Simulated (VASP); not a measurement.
# Cu19Au in VASP: single point with LDA

Aim: the single point of Cu19Au with LDA.

All numbers are computed with VASP 6.6.1; they aren't measurements. Logs are shortened: lines on timing, memory, paths and dates and some standing lists are left out, and cuts for length are marked.

**1. The cell of the first run**

The cell holds a slab with vacuum, 20 atoms: a = 4.975 Å, b = 4.975 Å, c = 20.124 Å, α = 90.00°, β = 90.00°, γ = 120.00°.

**2. Single point, LDA**

The input, INCAR:

```
  ALGO = Normal
  DIPOL = 0.5 0.5 0.500
  EDIFF = 1E-6
  ENCUT = 520
  GGA_COMPAT = F
  IDIPOL = 3
  ISIF = 2
  ISMEAR = 1
  LASPH = T
  LCHARG = F
  LDIPOL = T
  LREAL = F
  LWAVE = F
  NBANDS = 126
  NELM = 120
  NELMDL = -8
  PREC = Accurate
  SIGMA = 0.1
```

The input, KPOINTS:

```
k-points
0
Gamma
  6 6 1
```

The input, POSCAR:

```
Cu19Au
1.0
    4.9751123813      0.0000000000      0.0000000000
   -2.4875561906      4.3085737089      0.0000000000
    0.0000000000      0.0000000000     20.1243621033
Cu Au
19 1
Direct
    0.0000000000      0.0000000000      0.2998015868
    0.9999366608      0.4999683304      0.2999734870
    0.5000316696      1.0000633392      0.2999734870
    0.5000316696      0.4999683304      0.2999734870
    0.3332294757      0.1666147378      0.3993844695
    0.3333333333      0.6666666667      0.3993843602
    0.8333852622      0.1666147378      0.3993844695
    0.8333852622      0.6667705243      0.3993844695
    0.6666666667      0.3333333333      0.4991309769
    0.6665459979      0.8332729989      0.4991829314
    0.1667270011      0.3334540021      0.4991829314
    0.1667270011      0.8332729989      0.4991829314
    0.9979954257      0.4989977128      0.5988148088
    1.0000000000      1.0000000000      0.5991813993
    0.5010022872      0.4989977128      0.5988148088
    0.5010022872      1.0020045743      0.5988148088
    0.3332703370      0.1666351685      0.7005544643
    0.8333648315      0.6667296630      0.7005544643
    0.8333648315      0.1666351685      0.7005544643
    0.3333333333      0.6666666667      0.7087516075
```

Potentials or basis: VASP PAW LDA potentials, release 64 (Cu, Au).

Command:

```bash
cat potpaw_LDA.64/Cu/POTCAR potpaw_LDA.64/Au/POTCAR > POTCAR
mpirun -np 1 vasp_std > vasp.out
```

OUTCAR:

```text
EDIFF = 1E-6
   ENCUT = 520
   ISIF = 2
   ISMEAR = 1
   LASPH = T
   LREAL = F
   NELM = 120
   NELMDL = -8
   PREC = Accurate

 ion  position               nearest neighbor table
   1  0.000  0.000  0.300-   7 2.47   8 2.47   5 2.47   2 2.49   2 2.49   3 2.49   3 2.49   4 2.49
                             4 2.49
   2  1.000  0.500  0.300-   8 2.46   7 2.46   6 2.46   4 2.49   3 2.49   1 2.49   1 2.49   4 2.49
                             3 2.49
   3  0.500  0.000  0.300-   5 2.46   7 2.46   6 2.46   4 2.49   2 2.49   1 2.49   1 2.49   4 2.49
                             2 2.49
   4  0.500  0.500  0.300-   5 2.46   8 2.46   6 2.46   3 2.49   2 2.49   1 2.49   1 2.49   3 2.49
                             2 2.49
   5  0.333  0.167  0.399-   3 2.46   4 2.46   1 2.47   9 2.47  11 2.47  12 2.47   7 2.49   8 2.49
                             6 2.49   6 2.49   7 2.49   8 2.49
   6  0.333  0.667  0.399-   3 2.46   2 2.46   4 2.46  12 2.47  11 2.47  10 2.47   5 2.49   8 2.49
                             7 2.49   7 2.49   5 2.49   8 2.49
   7  0.833  0.167  0.399-   2 2.46   3 2.46   1 2.47   9 2.47  10 2.47  11 2.47   8 2.49   5 2.49
                             6 2.49   6 2.49   8 2.49   5 2.49
   8  0.833  0.667  0.399-   2 2.46   4 2.46   1 2.47   9 2.47  10 2.47  12 2.47   7 2.49   5 2.49
                             6 2.49   6 2.49   7 2.49   5 2.49
   9  0.667  0.333  0.499-  15 2.46  16 2.46  13 2.46   7 2.47   8 2.47   5 2.47  10 2.49  10 2.49
[... 9 lines left out ...]
  14  0.000  0.000  0.599-  11 2.47  10 2.47  12 2.47  13 2.49  16 2.49  15 2.49  15 2.49  13 2.49
                            16 2.49  19 2.49  18 2.49  17 2.49
  15  0.501  0.499  0.599-   9 2.46  10 2.47  11 2.47  16 2.47  13 2.47  14 2.49  14 2.49  17 2.50
                            18 2.50  16 2.50  13 2.50  20 2.64
  16  0.501  0.002  0.599-   9 2.46  10 2.47  12 2.47  15 2.47  13 2.47  14 2.49  14 2.49  19 2.50
                            17 2.50  15 2.50  13 2.50  20 2.64
  17  0.333  0.167  0.701-  19 2.49  18 2.49  19 2.49  18 2.49  20 2.49  20 2.49  14 2.49  15 2.50
                            16 2.50
  18  0.833  0.667  0.701-  19 2.49  17 2.49  19 2.49  17 2.49  20 2.49  20 2.49  14 2.49  15 2.50
                            13 2.50
  19  0.833  0.167  0.701-  18 2.49  17 2.49  18 2.49  17 2.49  20 2.49  20 2.49  14 2.49  13 2.50
                            16 2.50
  20  0.333  0.667  0.709-  17 2.49  18 2.49  19 2.49  19 2.49  17 2.49  18 2.49  16 2.64  13 2.64
                            15 2.64

  LATTYP: Found a hexagonal cell.
 ALAT       =     4.9751123813
 C/A-ratio  =     4.0450065367

  Lattice vectors:

 A1 = (   4.9751123813,   0.0000000000,   0.0000000000)
 A2 = (  -2.4875561906,   4.3085737089,   0.0000000000)
 A3 = (   0.0000000000,   0.0000000000,  20.1243621033)

Analysis of symmetry for initial positions (statically):
=====================================================================
 Subroutine PRICEL returns:
 Original cell was already a primitive cell.

 Routine SETGRP: Setting up the symmetry group for a
 hexagonal supercell.

[... 159 lines left out ...]
  Thomas-Fermi vector in A             =   2.438664
   LORBIT       =      0    0 simple, 1 ext, 2 COOP (PROOUT), +10 PAW based schemes
   GGA     = CA    functional components
   LHFCALC =     F    Hartree Fock is set to
   AEXX    =    0.0000 exact exchange contribution
   IVDW    =     0    specifies the selected vdW correction
   LEPSILON=     F    determine dielectric tensor
   LRPA    =     F    only Hartree local field effects (RPA)
 non-spin polarized calculation
 Methfessel and Paxton  Order N= 1 SIGMA  =   0.10
  energy-cutoff  :      520.00
  volume of cell :      431.38
 maximum number of plane-waves:     11667
 NGX is ok and might be reduce to    40

 dipolmoment           0.000000      0.000000     -0.002847 electrons x Angstroem

 number of electron     220.0000038 magnetization

 dipolmoment           0.000000      0.000000      0.021525 electrons x Angstroem

 Free energy of the ion-electron system (eV)
  ---------------------------------------------------
  ext. energy  EPLUGINS =         0.00000000
  ---------------------------------------------------
  free energy    TOTEN  =       -89.49940551 eV

  energy without entropy =      -89.49616651  energy(sigma->0) =      -89.49832584

 E-fermi :   1.9393     XC(G=0):  -7.8847

 val. band max:        1.9349026538   @ k =   0.3333   0.3333   0.0000
 cond. band min:       1.9601265455   @ k =   0.1667   0.1667   0.0000
 fundamental gap:      0.0252238917
 Fermi energy:         1.9393429885

 k-point     1 :       0.0000    0.0000    0.0000
  band No.  band energies     occupation
      1      -7.7766      2.00000
      2      -6.9574      2.00000
      3      -5.6831      2.00000
      4      -4.5176      2.00000
      5      -4.3437      2.00000
      6      -4.3437      2.00000
[... 864 lines left out ...]
    121       5.8672      0.00000
    122       6.1875      0.00000
 [bands above 122 left out]

------------------------ aborting loop because EDIFF is reached ----------------------------------------

 vacuum level on the upper side and lower side of the slab       (xc-potential included)        -0.173        -0.315

  FORCE on cell =-STRESS in cart. coord.  units (eV):
  Direction    XX          YY          ZZ          XY          YZ          ZX
  --------------------------------------------------------------------------------------
  -------------------------------------------------------------------------------------
  Total        1.7265444      1.7265444      0.8851003      0.0000000      0.0000000     -0.0000000
  in kB        6.4125357      6.4125357      3.2873394      0.0000000      0.0000000     -0.0000000
  external PRESSURE =       5.3708036 kB  Pullay stress =       0.0000000 kB

 VOLUME and BASIS-vectors are now :
 -----------------------------------------------------------------------------
  energy-cutoff  :      520.00
  volume of cell :      431.38
      direct lattice vectors                 reciprocal lattice vectors
     4.975112381  0.000000000  0.000000000     0.201000485  0.116047684  0.000000000
    -2.487556191  4.308573709  0.000000000     0.000000000  0.232095368  0.000000000
     0.000000000  0.000000000 20.124362103     0.000000000  0.000000000  0.049691016

 POSITION                                       TOTAL-FORCE (eV/Angst)
 -----------------------------------------------------------------------------------
      0.00000      0.00000      6.03332        -0.000000     -0.000000     -0.028590
      3.73110      2.15415      6.03678         0.000228      0.000132     -0.032469
      2.48756      0.00027      6.03678        -0.000000     -0.000263     -0.032469
      1.24401      2.15415      6.03678        -0.000228      0.000132     -0.032469
      1.24339      0.71787      8.03736         0.000876      0.000506      0.000235
     -0.00000      2.87238      8.03736        -0.000000     -0.000000      0.000529
[... 12 lines left out ...]
      3.73157      0.71796     14.09821        -0.001688      0.000974      0.036119
     -0.00000      2.87238     14.26317        -0.000000     -0.000000      0.024030
 -----------------------------------------------------------------------------------
    total drift:                                0.000000     -0.000001      0.003328

  FREE ENERGIE OF THE ION-ELECTRON SYSTEM (eV)
  ---------------------------------------------------
  free  energy   TOTEN  =       -89.4994055072 eV

  energy  without entropy=      -89.4961665113  energy(sigma->0) =      -89.49832584

 vacuum level on the upper side and lower side of the slab         6.949         6.796
```

OSZICAR:

```text
N       E                     dE             d eps       ncg     rms          rms(c)
DAV:   1     0.236833125138E+04    0.23683E+04   -0.95409E+04  1764   0.262E+03
DAV:   2     0.349751745578E+03   -0.20186E+04   -0.19635E+04  1764   0.584E+02
DAV:   3    -0.593916059420E+02   -0.40914E+03   -0.38551E+03  1776   0.285E+02
[... 25 lines left out ...]
DAV:  29    -0.894993668370E+02   -0.37888E-04   -0.86625E-06  1862   0.305E-02    0.497E-03
DAV:  30    -0.894993817200E+02   -0.14883E-04   -0.19351E-06  1122   0.255E-02    0.329E-03
DAV:  31    -0.894993988262E+02   -0.17106E-04   -0.24816E-06  1284   0.203E-02    0.553E-03
DAV:  32    -0.894994049132E+02   -0.60870E-05   -0.18039E-06  1092   0.260E-02    0.239E-03
DAV:  33    -0.894994055072E+02   -0.59401E-06   -0.30478E-07  1026   0.822E-03
   1 F= -.89499406E+02 E0= -.89498326E+02  d E =-.323900E-02
```

It took 28 min on 1 thread of Oxide Virtual Turin-like, shared host; peak memory 0.53 GiB.

What came out:

| Property | Result |
| --- | --- |
| Free energy | -89.4994 eV |
| Largest force | 0.036 eV/Å |
| Band gap on the k mesh | zero (bands 110 and 111 overlap by 0.51 eV) |

Forces on the atoms (eV/Å):
```
Cu   0.000  0.000 -0.029
Cu   0.000  0.000 -0.032
Cu   0.000  0.000 -0.032
Cu   0.000  0.000 -0.032
Cu   0.001  0.001  0.000
Cu   0.000  0.000  0.001
Cu  -0.001  0.001  0.000
Cu   0.000 -0.001  0.000
Cu   0.000  0.000 -0.003
Cu   0.001  0.001  0.003
Cu   0.000 -0.001  0.003
Cu  -0.001  0.001  0.003
Cu  -0.002 -0.001 -0.003
Cu   0.000  0.000 -0.003
Cu   0.002 -0.001 -0.003
Cu   0.000  0.003 -0.003
Cu   0.002  0.001  0.036
Cu   0.000 -0.002  0.036
Cu  -0.002  0.001  0.036
Au   0.000  0.000  0.024
```

Caveat: spin-orbit coupling is left out, which moves the levels of the heavy elements.

The gap in the log of VASP goes by the Fermi energy; the results here count the filled bands.